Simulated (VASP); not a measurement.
Set up this calculation in VASP 6.6.1, as the native input.

```yaml
Task: single point
Functional: PBE
Potentials_or_basis: VASP PAW PBE potentials, release 64 (Tm_3, Hg, Cl), 4f in core
Cutoff: 500 eV
k_mesh: 6 × 6 × 4
Occupations: gaussian, width 0.1 eV
Spin: no spin polarisation
Dipole_correction: no
Mended: yes
Further_INCAR_settings: ALGO = Normal; EDIFF = 1e-06; NBANDS = 21
```

The structure of TmHgCl lies in POSCAR:

```
TmHgCl
1.0
    3.6712241994      0.0000000000      0.0000000000
    0.0000000000      3.6712241994      0.0000000000
    0.0000000000      0.0000000000      6.5104323908
Tm Hg Cl
1 1 1
Direct
    0.0000000000      0.0000000000      0.0000000000
    0.5000000000      0.5000000000      0.5000000000
    0.5000000000      0.5000000000      0.0000000000
```

The cell was built from a structure type or drawn by symmetry, and may not be a known phase.

One way to write it, as run:

INCAR

```
ALGO = Normal
EDIFF = 1E-6
ENCUT = 500
GGA = PE
GGA_COMPAT = False
ISIF = 2
ISMEAR = 0
LASPH = True
LCHARG = False
LMAXMIX = 6
LREAL = False
LWAVE = False
NBANDS = 21
NELM = 200
PREC = Accurate
SIGMA = 0.1
```

KPOINTS

```
k-points
0
Gamma
  6 6 4
```

Potentials or basis: VASP PAW PBE potentials, release 64 (Tm_3, Hg, Cl), 4f in core.

Command:

```console
$ cat potpaw_PBE.64/Tm_3/POTCAR potpaw_PBE.64/Hg/POTCAR potpaw_PBE.64/Cl/POTCAR > POTCAR
$ mpirun -np 1 vasp_std > vasp.out
```

It gave:

The pressure is 0.4 GPa and the band gap on the k mesh is zero (bands 14 and 15 overlap by 2.05 eV).

Caveat: spin-orbit coupling is left out, which moves the levels of the heavy elements; the 4f electrons are frozen in the core, so they carry no moment and show no levels; the run has no spin polarisation.

It took 23 s on 1 thread of AMD EPYC 9R45 96-Core Processor (Zen 5) (shared host), peak memory 0.19 GiB.
